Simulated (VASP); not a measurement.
A run of VASP 6.6.1 is set up as follows.

Contents of POSCAR:

```
Pt
1.0
    0.0000000000      1.9623920602      1.9623920602
    1.9623920602      0.0000000000      1.9623920602
    1.9623920602      1.9623920602      0.0000000000
Pt
1
Direct
    0.0000000000      0.0000000000      0.0000000000
```

File INCAR.step1:

```
SYSTEM = Pt
ALGO = Normal
EDIFF = 1E-5
ENCUT = 550
GGA = PE
GGA_COMPAT = .FALSE.
ISMEAR = 0
LASPH = .TRUE.
LCHARG = .FALSE.
LREAL = .FALSE.
LWAVE = .TRUE.
NBANDS = 11
NELM = 120
PREC = Accurate
SIGMA = 0.1
```

File INCAR.step2:

```
SYSTEM = Pt
ALGO = Normal
BPARAM = 11.95
CPARAM = 0.0093
EDIFF = 1E-6
ENCUT = 550
GGA_COMPAT = .FALSE.
ISIF = 2
ISMEAR = 0
ISTART = 1
IVDW_NL = 2
LASPH = .TRUE.
LCHARG = .TRUE.
LELF = .TRUE.
LMIXTAU = .TRUE.
LREAL = .FALSE.
LUSE_VDW = .TRUE.
LVHAR = .TRUE.
LWAVE = .FALSE.
METAGGA = R2SCAN
NBANDS = 11
NELM = 120
PREC = Accurate
SIGMA = 0.1
```

Contents of KPOINTS:

```
k-points
0
G
  18 18 18
  0 0 0
```

Potentials or basis: VASP PAW PBE potentials, release 64 (Pt).

Launch:

```sh
$ cat potpaw_PBE.64/Pt/POTCAR > POTCAR
$ cp INCAR.step1 INCAR
$ mpirun -np 1 vasp_std > vasp.out
$ cp INCAR.step2 INCAR
$ mpirun -np 1 vasp_std > vasp.out
```

**Question.** Predict the band gap on the k mesh.

**Answer.** Zero (bands 5 and 6 overlap by 2.37 eV).

**Question.** What does it give for the pressure?

**Answer.** 2.1 GPa.

Caveat: the PAW data sets were made with another functional, which shifts forces and pressure a little; spin-orbit coupling is left out, which moves the levels of the heavy elements.

Cost: the VASP run behind this needed 2.2 min of wall time on one MPI rank of Intel Xeon 8259CL. The host was shared with other jobs.
